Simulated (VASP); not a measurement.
**Ti: single point with PBE**

Ti:

```
CELL_PARAMETERS angstrom
0.00000 2.05598 2.05598
2.05598 0.00000 2.05598
2.05598 2.05598 0.00000
ATOMIC_POSITIONS crystal
Ti 0.00000 0.00000 0.00000
```

This isn't the form of Ti at room conditions, which is hcp.

```json
{
  "Program": "VASP 6.6.1",
  "Task": "single point",
  "Functional": "PBE",
  "Potentials or basis": "VASP PAW PBE potentials, release 64 (Ti_sv)",
  "Cutoff": "520 eV",
  "k mesh": "20 × 20 × 20",
  "Occupations": "gaussian, width 0.15 eV",
  "Spin": "collinear spin",
  "Starting moments": "[0.625] μB",
  "Fixed moment": "0.625 μB"
}
```

- Pressure: 0.8 GPa
- Net moment: 0.62 μB per cell
- Site moments: Ti +0.42 μB
- Valence electrons inside the program's atomic spheres: Ti 10.26

It took 120 s on 1 thread of AMD EPYC 9R45 96-Core Processor (Zen 5) (shared host), peak memory 0.2 GiB.

Caveat: the total moment is fixed, so each spin has its own Fermi level and the state may be an excited one.
